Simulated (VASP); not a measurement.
# TiTe (zincblende type) (F-43m) in VASP: notebook

Runs on TiTe (zincblende type). Level: PBEsol. Tasks: single point.

Everything below comes from runs of VASP 6.6.1. Logs are shortened: lines on timing, memory, paths and dates and some standing lists are left out, and cuts for length are marked.

**1. The cell of the first run**

The structure is cubic, space group F-43m (No. 216). The conventional cell has a = 6.250 Å, b = 6.250 Å, c = 6.250 Å, α = 90.00°, β = 90.00°, γ = 90.00°. Ti (site symmetry -43m) has 4 Te at 2.71 Å within 3.6 Å. Within 3.6 Å of Te (site symmetry -43m) lie 4 Ti at 2.71 Å.

**2. Single point, PBEsol**

Input file INCAR:

```
PREC = Accurate
ENCUT = 500
EDIFF = 1E-6
ISMEAR = -1
SIGMA = 0.03
LREAL = F
LASPH = T
NELM = 120
ALGO = Normal
ISIF = 2
LWAVE = F
LCHARG = T
GGA = PS
LELF = T
LVHAR = T
NBANDS = 16
GGA_COMPAT = F
```

Input file KPOINTS:

```
regular mesh
0
Gamma
  10 10 10
```

Input file POSCAR:

```
TiTe
1.0
    0.0000000000      3.1251196783      3.1251196783
    3.1251196783      0.0000000000      3.1251196783
    3.1251196783      3.1251196783      0.0000000000
Ti Te
1 1
Direct
    0.0000000000      0.0000000000      0.0000000000
    0.2500000000      0.2500000000      0.2500000000
```

Potentials or basis: VASP PAW PBE potentials, release 64 (Ti_sv, Te).

Started as:

```
$ cat potpaw_PBE.64/Ti_sv/POTCAR potpaw_PBE.64/Te/POTCAR > POTCAR
$ mpirun -np 1 vasp_std > vasp.out
```

OUTCAR:

```text
PREC = Accurate
   ENCUT = 500
   EDIFF = 1E-6
   ISMEAR = -1
   LREAL = F
   LASPH = T
   NELM = 120
   ISIF = 2
   GGA = PS

 ion  position               nearest neighbor table
   1  0.000  0.000  0.000-   2 2.71   2 2.71   2 2.71   2 2.71
   2  0.250  0.250  0.250-   1 2.71   1 2.71   1 2.71   1 2.71

  LATTYP: Found a face centered cubic cell.
 ALAT       =     6.2502393566

  Lattice vectors:

 A1 = (   0.0000000000,   3.1251196783,   3.1251196783)
 A2 = (   3.1251196783,   0.0000000000,   3.1251196783)
 A3 = (   3.1251196783,   3.1251196783,   0.0000000000)

Analysis of symmetry for initial positions (statically):
=====================================================================
 Subroutine PRICEL returns:
 Original cell was already a primitive cell.

 Routine SETGRP: Setting up the symmetry group for a
 face centered cubic supercell.

 Subroutine GETGRP returns: Found 24 space group operations
 (whereof 24 operations were pure point group operations)
 out of a pool of 48 trial point group operations.

The static configuration has the point symmetry T_d .

Analysis of symmetry for dynamics (positions and initial velocities):
=====================================================================
 Subroutine PRICEL returns:
 Original cell was already a primitive cell.

 Routine SETGRP: Setting up the symmetry group for a
 face centered cubic supercell.

 Subroutine GETGRP returns: Found 24 space group operations
 (whereof 24 operations were pure point group operations)
 out of a pool of 48 trial point group operations.

The dynamic configuration has the point symmetry T_d .

 Subroutine INISYM returns: Found 24 space group operations
 (whereof 24 operations are pure point group operations),
 and found     1 'primitive' translations

----------------------------------------------------------------------------------------

                                     Primitive cell

  volume of cell :      61.0422

  direct lattice vectors                    reciprocal lattice vectors
     0.000000000  3.125119678  3.125119678    -0.159993873  0.159993873  0.159993873
     3.125119678  0.000000000  3.125119678     0.159993873 -0.159993873  0.159993873
     3.125119678  3.125119678  0.000000000     0.159993873  0.159993873 -0.159993873

  length of vectors
[... 79 lines left out ...]
   LASPH  =      T    aspherical Exc in radial PAW
   ENCUT  =  500.0 eV  36.75 Ry    6.06 a.u.   8.06  8.06  8.06*2*pi/ulx,y,z
   NELM   =    120;   NELMIN=  2; NELMDL= -5     # of ELM steps
   EDIFF  = 0.1E-05   stopping-criterion for ELM
   LREAL  =      F    real-space projection
   EDIFFG = 0.1E-04   stopping-criterion for IOM
   NSW    =      0    number of steps for IOM
   IBRION =     -1    ionic relax: 0-MD 1-quasi-New 2-CG
   NFREE  =      0    steps in history (QN), initial steepest desc. (CG)
   ISIF   =      2    stress and relaxation
   ISYM   =      2    0-nonsym 1-usesym 2-fastsym
   POTIM  = 0.5000    time-step for ionic-motion
   TEBEG  =    0.0;   TEEND  =   0.0 temperature during run
   PSTRESS=    0.0 pullay stress
   NELECT =      18.0000    total number of electrons
   NUPDOWN=      -1.0000    fix difference up-down
   EMIN   =  10.00;   EMAX   =-10.00  energy-range for DOS
   EFERMI =   0.00;   METHOD = LEGACY
   ISMEAR =    -1;   SIGMA  =   0.03  broadening in eV -4-tet -1-fermi 0-gaus
   EFERMI_NEDOS =   21; number of points for ismear=-14 and -15
   IALGO  =     38    algorithm
   IMIX   =      4    mixing-type and parameters
     AMIX     =   0.40;   BMIX     =  1.00
     AMIX_MAG =   1.60;   BMIX_MAG =  1.00
  volume/ion in A,a.u.               =      30.52       205.97
  Fermi-wavevector in a.u.,A,eV,Ry     =   1.089655  2.059149 16.154850  1.187348
  Thomas-Fermi vector in A             =   2.225863
   LORBIT       =      0    0 simple, 1 ext, 2 COOP (PROOUT), +10 PAW based schemes
   GGA     = PS    functional components
   LHFCALC =     F    Hartree Fock is set to
   AEXX    =    0.0000 exact exchange contribution
   IVDW    =     0    specifies the selected vdW correction
   LEPSILON=     F    determine dielectric tensor
   LRPA    =     F    only Hartree local field effects (RPA)
 non-spin polarized calculation
  energy-cutoff  :      500.00
  volume of cell :       61.04
 maximum number of plane-waves:      1572
   NGX = 17   NGY = 17   NGZ = 17

 number of electron      18.0000004 magnetization

 Free energy of the ion-electron system (eV)
  ---------------------------------------------------
  ext. energy  EPLUGINS =         0.00000000
  ---------------------------------------------------
  free energy    TOTEN  =       -11.84935494 eV

  energy without entropy =      -11.83258668  energy(sigma->0) =      -11.84097081

 E-fermi :   5.5645     XC(G=0):  -9.1584

 val. band max:        5.5573395225   @ k =  -0.3000   0.4000   0.2000
 cond. band min:       5.5653415551   @ k =  -0.3000   0.3000   0.0000
 fundamental gap:      0.0080020326
 Fermi energy:         5.5645062166

 k-point     1 :       0.0000    0.0000    0.0000
  band No.  band energies     occupation
      1     -51.8192      2.00000
      2     -28.2075      2.00000
      3     -28.2075      2.00000
      4     -28.2075      2.00000
      5      -6.8756      2.00000
      6       2.3247      2.00000
[... 433 lines left out ...]
      3     -28.2115      2.00000
      4     -28.2112      2.00000
      5      -6.2192      2.00000
      6       0.8626      2.00000
[... 8 lines left out ...]
     15      10.3950      0.00000
     16      12.7839      0.00000

 [... further k-points ...]

------------------------ aborting loop because EDIFF is reached ----------------------------------------

  FORCE on cell =-STRESS in cart. coord.  units (eV):
  Direction    XX          YY          ZZ          XY          YZ          ZX
  --------------------------------------------------------------------------------------
  -------------------------------------------------------------------------------------
  Total       -0.8903499     -0.8903499     -0.8903499      0.0000000      0.0000000     -0.0000000
  in kB      -23.3690662    -23.3690662    -23.3690662      0.0000000      0.0000000     -0.0000000
  external PRESSURE =     -23.3690662 kB  Pullay stress =       0.0000000 kB

 VOLUME and BASIS-vectors are now :
 -----------------------------------------------------------------------------
  energy-cutoff  :      500.00
  volume of cell :       61.04
      direct lattice vectors                 reciprocal lattice vectors
     0.000000000  3.125119678  3.125119678    -0.159993873  0.159993873  0.159993873
     3.125119678  0.000000000  3.125119678     0.159993873 -0.159993873  0.159993873
     3.125119678  3.125119678  0.000000000     0.159993873  0.159993873 -0.159993873

 POSITION                                       TOTAL-FORCE (eV/Angst)
 -----------------------------------------------------------------------------------
      0.00000      0.00000      0.00000        -0.000000     -0.000000     -0.000000
      1.56256      1.56256      1.56256         0.000000      0.000000      0.000000
 -----------------------------------------------------------------------------------
    total drift:                                0.000000      0.000000      0.000000

  FREE ENERGIE OF THE ION-ELECTRON SYSTEM (eV)
  ---------------------------------------------------
  free  energy   TOTEN  =       -11.8493549377 eV

  energy  without entropy=      -11.8325866848  energy(sigma->0) =      -11.84097081
```

OSZICAR:

```text
N       E                     dE             d eps       ncg     rms          rms(c)
DAV:   1     0.128122868033E+03    0.12812E+03   -0.82912E+03  1512   0.103E+03
DAV:   2    -0.379382730984E+01   -0.13192E+03   -0.12767E+03  1592   0.279E+02
DAV:   3    -0.130235079181E+02   -0.92297E+01   -0.91058E+01  2488   0.730E+01
DAV:   4    -0.132702716334E+02   -0.24676E+00   -0.24626E+00  1792   0.112E+01
DAV:   5    -0.132797224392E+02   -0.94508E-02   -0.94493E-02  2392   0.202E+00    0.825E+00
DAV:   6    -0.120769540949E+02    0.12028E+01   -0.11912E+01  1888   0.276E+01    0.418E+00
DAV:   7    -0.118579845986E+02    0.21897E+00   -0.14464E+00  1624   0.118E+01    0.215E+00
DAV:   8    -0.118594381141E+02   -0.14535E-02   -0.11899E-01  2040   0.292E+00    0.747E-01
DAV:   9    -0.118492766856E+02    0.10161E-01   -0.36496E-02  1720   0.180E+00    0.153E-01
DAV:  10    -0.118493348068E+02   -0.58121E-04   -0.13274E-03  1960   0.246E-01    0.121E-01
DAV:  11    -0.118493822414E+02   -0.47435E-04   -0.88630E-05  1928   0.921E-02    0.703E-02
DAV:  12    -0.118493540528E+02    0.28189E-04   -0.13086E-04  1960   0.946E-02    0.467E-03
DAV:  13    -0.118493549377E+02   -0.88484E-06   -0.31241E-06  1960   0.139E-02
   1 F= -.11849355E+02 E0= -.11840971E+02  d E =-.167683E-01
```

It took 30 s on 1 thread of Intel Xeon 8481C, shared host; peak memory 0.2 GiB.

Results:

| Quantity | Value |
| --- | --- |
| Free energy | -11.8494 eV |
| Pressure | -2.3 GPa |
| Band gap on the k mesh | zero (bands 9 and 10 overlap by 0.21 eV) |

Caveat: the PAW data sets were made with another functional, which shifts forces and pressure a little; spin-orbit coupling is left out, which moves the levels of the heavy elements.

(Part 1 of 2 ends here.)
